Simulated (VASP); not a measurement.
# Li2ZnO2 (P-3m1) in VASP: single point with HSE06

Aim: the single point of Li2ZnO2 with HSE06.

Everything below comes from runs of VASP 6.6.1. Logs are shortened: lines on timing, memory, paths and dates and some standing lists are left out, and cuts for length are marked.

### Step 1. The cell of the first run

The structure is trigonal, space group P-3m1 (No. 164). Conventional cell: a = 3.160 Å, b = 3.160 Å, c = 5.178 Å, α = 90.00°, β = 90.00°, γ = 120.00°. Within 2.7 Å of Li (site symmetry 3m) lie 4 O at 1.93 to 2.07 Å and 3 Li at 2.33 Å and 3 Zn at 2.61 Å. Within 2.9 Å of Zn (site symmetry -3m) lie 6 O at 2.21 Å and 6 Li at 2.61 Å. O (site symmetry 3m) has 4 Li at 1.93 to 2.07 Å and 3 Zn at 2.21 Å within 2.6 Å.

### Step 2. Single point, HSE06

File POSCAR:

```
Li2ZnO2
1.0
    3.1597202814      0.0000000000      0.0000000000
   -1.5798601407      2.7363980325      0.0000000000
    0.0000000000      0.0000000000      5.1779434802
Li Zn O
2 1 2
Direct
    0.6666666667      0.3333333333      0.6404971228
    0.3333333333      0.6666666667      0.3595028772
    0.0000000000      0.0000000000      0.0000000000
    0.6666666667      0.3333333333      0.2406659449
    0.3333333333      0.6666666667      0.7593340551
```

File INCAR.step1:

```
ALGO = Normal
EDIFF = 1E-5
ENCUT = 520
GGA = PE
ISIF = 2
ISMEAR = 0
KPAR = 2
LASPH = True
LCHARG = False
LREAL = False
LWAVE = True
NBANDS = 23
NELM = 100
PREC = Accurate
SIGMA = 0.02
```

File INCAR.step2:

```
ALGO = Normal
EDIFF = 1E-7
ENCUT = 520
GGA = PE
HFSCREEN = 0.2079
ISIF = 2
ISMEAR = 0
ISTART = 1
KPAR = 2
LASPH = True
LCHARG = False
LHFCALC = True
LREAL = False
LWAVE = False
NBANDS = 23
NELM = 100
PREC = Accurate
PRECFOCK = Fast
SIGMA = 0.02
```

File KPOINTS:

```
k-points
0
Gamma
  6 6 4
```

Potentials or basis: VASP PAW PBE potentials, release 64 (Li_sv, Zn, O).

Command:

```sh
cat potpaw_PBE.64/Li_sv/POTCAR potpaw_PBE.64/Zn/POTCAR potpaw_PBE.64/O/POTCAR > POTCAR
cp INCAR.step1 INCAR
mpirun -np 2 vasp_std > vasp.out
cp INCAR.step2 INCAR
mpirun -np 2 vasp_std > vasp.out
```

OUTCAR:

```text
EDIFF = 1E-7
   ENCUT = 520
   GGA = PE
   HFSCREEN = 0.2079
   ISIF = 2
   ISMEAR = 0
   ISTART = 1
   LASPH = True
   LHFCALC = True
   LREAL = False
   NELM = 100
   PREC = Accurate
   PRECFOCK = Fast

 ion  position               nearest neighbor table
   1  0.667  0.333  0.640-   5 1.93   5 1.93   5 1.93   4 2.07   2 2.33   2 2.33   2 2.33   3 2.61
                             3 2.61   3 2.61
   2  0.333  0.667  0.360-   4 1.93   4 1.93   4 1.93   5 2.07   1 2.33   1 2.33   1 2.33   3 2.61
                             3 2.61   3 2.61
   3  0.000  0.000  0.000-   4 2.21   5 2.21   5 2.21   4 2.21   4 2.21   5 2.21   1 2.61   2 2.61
                             2 2.61   1 2.61   2 2.61   1 2.61
   4  0.667  0.333  0.241-   2 1.93   2 1.93   2 1.93   1 2.07   3 2.21   3 2.21   3 2.21
   5  0.333  0.667  0.759-   1 1.93   1 1.93   1 1.93   2 2.07   3 2.21   3 2.21   3 2.21

  LATTYP: Found a hexagonal cell.
 ALAT       =     3.1597202814
 C/A-ratio  =     1.6387347673

  Lattice vectors:

 A1 = (   3.1597202814,   0.0000000000,   0.0000000000)
 A2 = (  -1.5798601407,   2.7363980325,   0.0000000000)
 A3 = (   0.0000000000,   0.0000000000,   5.1779434802)

Analysis of symmetry for initial positions (statically):
=====================================================================
 Subroutine PRICEL returns:
 Original cell was already a primitive cell.

 Routine SETGRP: Setting up the symmetry group for a
 hexagonal supercell.

 Subroutine GETGRP returns: Found 12 space group operations
 (whereof 12 operations were pure point group operations)
 out of a pool of 24 trial point group operations.

The static configuration has the point symmetry D_3d.

Analysis of symmetry for dynamics (positions and initial velocities):
=====================================================================
 Subroutine PRICEL returns:
 Original cell was already a primitive cell.

 Routine SETGRP: Setting up the symmetry group for a
 hexagonal supercell.

 Subroutine GETGRP returns: Found 12 space group operations
 (whereof 12 operations were pure point group operations)
 out of a pool of 24 trial point group operations.

The dynamic configuration has the point symmetry D_3d.

 Subroutine INISYM returns: Found 12 space group operations
 (whereof 12 operations are pure point group operations),
 and found     1 'primitive' translations

----------------------------------------------------------------------------------------

                                     Primitive cell

  volume of cell :      44.7698

  direct lattice vectors                    reciprocal lattice vectors
     3.159720281  0.000000000  0.000000000     0.316483711  0.182721956  0.000000000
    -1.579860141  2.736398032  0.000000000     0.000000000  0.365443911  0.000000000
     0.000000000  0.000000000  5.177943480     0.000000000  0.000000000  0.193126867

  length of vectors
     3.159720281  3.159720281  5.177943480     0.365443911  0.365443911  0.193126867

  position of ions in fractional coordinates (direct lattice)
     0.666666667  0.333333333  0.640497123
     0.333333333  0.666666667  0.359502877
     0.000000000  0.000000000  0.000000000
     0.666666667  0.333333333  0.240665945
     0.333333333  0.666666667  0.759334055

  ion indices of the primitive-cell ions
   primitive index   ion index
                 1           1
                 2           2
                 3           3
                 4           4
                 5           5

----------------------------------------------------------------------------------------

 KPOINTS: k-points

Automatic generation of k-mesh.
 Grid dimensions read from file:
 generate k-points for:    6    6    4

 Generating k-lattice:

  Cartesian coordinates                     Fractional coordinates (reciprocal lattice)
     0.052747285  0.030453659  0.000000000     0.166666667  0.000000000  0.000000000
     0.000000000  0.060907319  0.000000000     0.000000000  0.166666667  0.000000000
     0.000000000  0.000000000  0.048281717     0.000000000  0.000000000  0.250000000

  Length of vectors
     0.060907319  0.060907319  0.048281717

  Shift w.r.t. Gamma in fractional coordinates (k-lattice)
     0.000000000  0.000000000  0.000000000

 Subroutine IBZKPT returns following result:
 ===========================================

 Found     24 irreducible k-points:

 Following reciprocal coordinates:
            Coordinates               Weight
  0.000000  0.000000  0.000000      1.000000
  0.166667 -0.000000  0.000000      6.000000
  0.333333 -0.000000  0.000000      6.000000
  0.500000 -0.000000  0.000000      3.000000
  0.166667  0.166667  0.000000      6.000000
  0.333333  0.166667  0.000000     12.000000
[... 16 lines left out ...]
  0.333333  0.166667  0.500000     12.000000
  0.333333  0.333333  0.500000      2.000000
   k-points           NKPTS =     24   k-points in BZ     NKDIM =    144   number of bands    NBANDS=     23
   number of dos      NEDOS =    301   number of ions     NIONS =      5
   total plane-waves  NPLWV =  23040
   dimension x,y,z NGX =    24 NGY =   24 NGZ =   40
   dimension x,y,z NGXF=    48 NGYF=   48 NGZF=   80
   ions per type =               2   1   2
   NGX,Y,Z   is equivalent  to a cutoff of  12.63, 12.63, 12.84 a.u.
   NGXF,Y,Z  is equivalent  to a cutoff of  25.25, 25.25, 25.69 a.u.
 SYSTEM =  unknown system
   PREC   = accura    normal or accurate (medium, high low for compatibility)
   ISTART =      1    job   : 0-new  1-cont  2-samecut
   ICHARG =      0    charge: 1-file 2-atom 10-const
   ISPIN  =      1    spin polarized calculation?
   LNONCOLLINEAR =      F non collinear calculations
   LSORBIT =      F    spin-orbit coupling
   LASPH  =      T    aspherical Exc in radial PAW
   ENCUT  =  520.0 eV  38.22 Ry    6.18 a.u.   5.87  5.87  9.63*2*pi/ulx,y,z
   NELM   =    100;   NELMIN=  2; NELMDL=  0     # of ELM steps
   EDIFF  = 0.1E-06   stopping-criterion for ELM
   LREAL  =      F    real-space projection
   EDIFFG = 0.1E-05   stopping-criterion for IOM
   NSW    =      0    number of steps for IOM
   IBRION =     -1    ionic relax: 0-MD 1-quasi-New 2-CG
   NFREE  =      0    steps in history (QN), initial steepest desc. (CG)
   ISIF   =      2    stress and relaxation
   ISYM   =      3    0-nonsym 1-usesym 2-fastsym
   POTIM  = 0.5000    time-step for ionic-motion
   TEBEG  =    0.0;   TEEND  =   0.0 temperature during run
   PSTRESS=    0.0 pullay stress
   NELECT =      30.0000    total number of electrons
   NUPDOWN=      -1.0000    fix difference up-down
   EMIN   =  10.00;   EMAX   =-10.00  energy-range for DOS
   EFERMI =   0.00;   METHOD = LEGACY
   ISMEAR =     0;   SIGMA  =   0.02  broadening in eV -4-tet -1-fermi 0-gaus
   EFERMI_NEDOS =   21; number of points for ismear=-14 and -15
   IALGO  =     38    algorithm
   IMIX   =      1    mixing-type and parameters
     AMIX     =   0.40;   BMIX     =  1.00
     AMIX_MAG =   1.60;   BMIX_MAG =  1.00
  volume/ion in A,a.u.               =       8.95        60.42
  Fermi-wavevector in a.u.,A,eV,Ry     =   1.432584  2.707192 27.923205  2.052298
  Thomas-Fermi vector in A             =   2.552196
   LORBIT       =      0    0 simple, 1 ext, 2 COOP (PROOUT), +10 PAW based schemes
   GGA     = PE    functional components
   LHFCALC =     T    Hartree Fock is set to
   PRECFOCK=fast      Normal, Fast or Accurate (Low or Medium for compatibility)
   ENCUT4O =  -1.0   cutoff for four orbital integrals eV
   NKREDX  =     1    reduce k-point grid by
   NKREDY  =     1    reduce k-point grid by
   NKREDZ  =     1    reduce k-point grid by
   AEXX    =    0.2500 exact exchange contribution
   HFSCREEN=    0.2079 screening length (either q_TF or 0.3 A-1)
   HFSCREENC=   0.2079 screening length for correlation (either q_TF or 0.3 A-1)
   ENCUTFOCK=  -1.0 apply spherical cutoff to Coloumb kernel
   IVDW    =     0    specifies the selected vdW correction
   LEPSILON=     F    determine dielectric tensor
   LRPA    =     F    only Hartree local field effects (RPA)
 non-spin polarized calculation
 Gauss-broadening in eV      SIGMA  =   0.02
  energy-cutoff  :      520.00
  volume of cell :       44.77
 maximum number of plane-waves:      1224
  NGX = 14; NGY = 14; NGZ = 24

 number of electron      29.9999983 magnetization

 Free energy of the ion-electron system (eV)
  ---------------------------------------------------
  ext. energy  EPLUGINS =         0.00000000
  ---------------------------------------------------
  free energy    TOTEN  =       -27.80542776 eV

  energy without entropy =      -27.80542776  energy(sigma->0) =      -27.80542776

 E-fermi :   0.7316     XC(G=0):  -8.8730

 val. band max:        0.4854223797   @ k =   0.0000   0.0000   0.5000
 cond. band min:       5.1113273952   @ k =   0.0000   0.0000   0.0000
 fundamental gap:      4.6259050154
 Fermi energy:         0.7316273285

 k-point     1 :       0.0000    0.0000    0.0000
  band No.  band energies     occupation
      1     -45.0603      2.00000
      2     -44.9061      2.00000
      3     -17.6712      2.00000
      4     -16.8802      2.00000
      5      -5.6854      2.00000
      6      -5.4417      2.00000
[... 15 lines left out ...]
     22      17.1335      0.00000
     23      17.4944      0.00000

 k-point     2 :       0.1667   -0.0000    0.0000
  band No.  band energies     occupation
      1     -45.0471      2.00000
      2     -44.9113      2.00000
      3     -17.5233      2.00000
      4     -16.8523      2.00000
      5      -5.5175      2.00000
      6      -5.4046      2.00000
[... 15 lines left out ...]
     22      16.7578      0.00000
     23      16.9277      0.00000

 k-point     3 :       0.3333   -0.0000    0.0000
  band No.  band energies     occupation
      1     -45.0153      2.00000
      2     -44.9268      2.00000
      3     -17.1866      2.00000
      4     -16.8150      2.00000
      5      -5.4599      2.00000
      6      -5.3493      2.00000
[... 15 lines left out ...]
     22      15.8757      0.00000
     23      16.7211      0.00000

 k-point     4 :       0.5000   -0.0000    0.0000
  band No.  band energies     occupation
      1     -44.9923      2.00000
      2     -44.9417      2.00000
      3     -16.9432      2.00000
      4     -16.8589      2.00000
      5      -5.6209      2.00000
      6      -5.3782      2.00000
[... 15 lines left out ...]
     22      15.2340      0.00000
     23      17.1854      0.00000

 k-point     5 :       0.1667    0.1667    0.0000
  band No.  band energies     occupation
      1     -45.0243      2.00000
      2     -44.9219      2.00000
      3     -17.2810      2.00000
      4     -16.8167      2.00000
      5      -5.3709      2.00000
      6      -5.3644      2.00000
[... 15 lines left out ...]
     22      16.5944      0.00000
     23      17.1759      0.00000

 k-point     6 :       0.3333    0.1667    0.0000
  band No.  band energies     occupation
      1     -44.9924      2.00000
      2     -44.9416      2.00000
      3     -16.9851      2.00000
      4     -16.8154      2.00000
      5      -5.4561      2.00000
      6      -5.3622      2.00000
[... 15 lines left out ...]
     22      15.9060      0.00000
     23      17.7513      0.00000

 k-point     7 :       0.3333    0.3333    0.0000
  band No.  band energies     occupation
      1     -44.9649      2.00000
      2     -44.9649      2.00000
      3     -16.8475      2.00000
      4     -16.8475      2.00000
      5      -5.3475      2.00000
      6      -5.3475      2.00000
[... 353 lines left out ...]
     22      16.6459      0.00000
     23      16.7302      0.00000

 k-point    21 :       0.5000   -0.0000    0.5000
  band No.  band energies     occupation
      1     -44.9921      2.00000
      2     -44.9417      2.00000
      3     -16.9221      2.00000
      4     -16.8861      2.00000
      5      -5.5987      2.00000
      6      -5.4052      2.00000
[... 15 lines left out ...]
     22      16.1495      0.00000
     23      16.3406      0.00000

 k-point    22 :       0.1667    0.1667    0.5000
  band No.  band energies     occupation
      1     -45.0240      2.00000
      2     -44.9222      2.00000
      3     -17.2129      2.00000
      4     -16.9029      2.00000
      5      -5.4316      2.00000
      6      -5.3657      2.00000
[... 15 lines left out ...]
     22      16.3652      0.00000
     23      18.0972      0.00000

 k-point    23 :       0.3333    0.1667    0.5000
  band No.  band energies     occupation
      1     -44.9923      2.00000
      2     -44.9417      2.00000
      3     -16.9555      2.00000
      4     -16.8530      2.00000
      5      -5.4450      2.00000
      6      -5.3655      2.00000
[... 15 lines left out ...]
     22      16.2852      0.00000
     23      17.3226      0.00000

 k-point    24 :       0.3333    0.3333    0.5000
  band No.  band energies     occupation
      1     -44.9649      2.00000
      2     -44.9649      2.00000
      3     -16.8508      2.00000
      4     -16.8508      2.00000
      5      -5.3442      2.00000
      6      -5.3442      2.00000
[... 15 lines left out ...]
     22      16.0462      0.00000
     23      17.9484      0.00000

------------------------ aborting loop because EDIFF is reached ----------------------------------------

  FORCE on cell =-STRESS in cart. coord.  units (eV):
  Direction    XX          YY          ZZ          XY          YZ          ZX
  --------------------------------------------------------------------------------------
  -------------------------------------------------------------------------------------
  Total       -1.2857577     -1.2857577     -1.0603845      0.0000000     -0.0000000      0.0000000
  in kB      -46.0134201    -46.0134201    -37.9479877      0.0000000     -0.0000000      0.0000000
  external PRESSURE =     -43.3249427 kB  Pullay stress =       0.0000000 kB

 VOLUME and BASIS-vectors are now :
 -----------------------------------------------------------------------------
  energy-cutoff  :      520.00
  volume of cell :       44.77
      direct lattice vectors                 reciprocal lattice vectors
     3.159720281  0.000000000  0.000000000     0.316483711  0.182721956  0.000000000
    -1.579860141  2.736398032  0.000000000     0.000000000  0.365443911  0.000000000
     0.000000000  0.000000000  5.177943480     0.000000000  0.000000000  0.193126867

 POSITION                                       TOTAL-FORCE (eV/Angst)
 -----------------------------------------------------------------------------------
      1.57986      0.91213      3.31646         0.000000     -0.000000     -0.067761
     -0.00000      1.82427      1.86149        -0.000000      0.000000      0.067761
      0.00000      0.00000      0.00000        -0.000000      0.000000      0.000000
      1.57986      0.91213      1.24615        -0.000000      0.000000     -0.177221
     -0.00000      1.82427      3.93179         0.000000     -0.000000      0.177221
 -----------------------------------------------------------------------------------
    total drift:                               -0.000000      0.000000      0.000000

  FREE ENERGIE OF THE ION-ELECTRON SYSTEM (eV)
  ---------------------------------------------------
  free  energy   TOTEN  =       -27.8054277608 eV

  energy  without entropy=      -27.8054277608  energy(sigma->0) =      -27.80542776
```

Wall time 20 min (2 MPI ranks of AMD EPYC 7R13 (Zen 3), shared host); peak memory 0.26 GiB.

What came out:

* Free energy: -27.8054 eV
* Largest force: 0.177 eV/Å
* Band gap on the k mesh: 4.63 eV (least direct gap 4.84 eV)

Forces in eV/Å, atoms in the order of the input:
```
Li   0.000  0.000 -0.068
Li   0.000  0.000  0.068
Zn   0.000  0.000  0.000
O    0.000  0.000 -0.177
O    0.000  0.000  0.177
```

Caveat: the cutoff is under 1.25 times the usual one of these potentials, so pressure, stress and relaxed cells hold a basis-set (Pulay) error; the PAW data sets were made with another functional, which shifts forces and pressure a little.
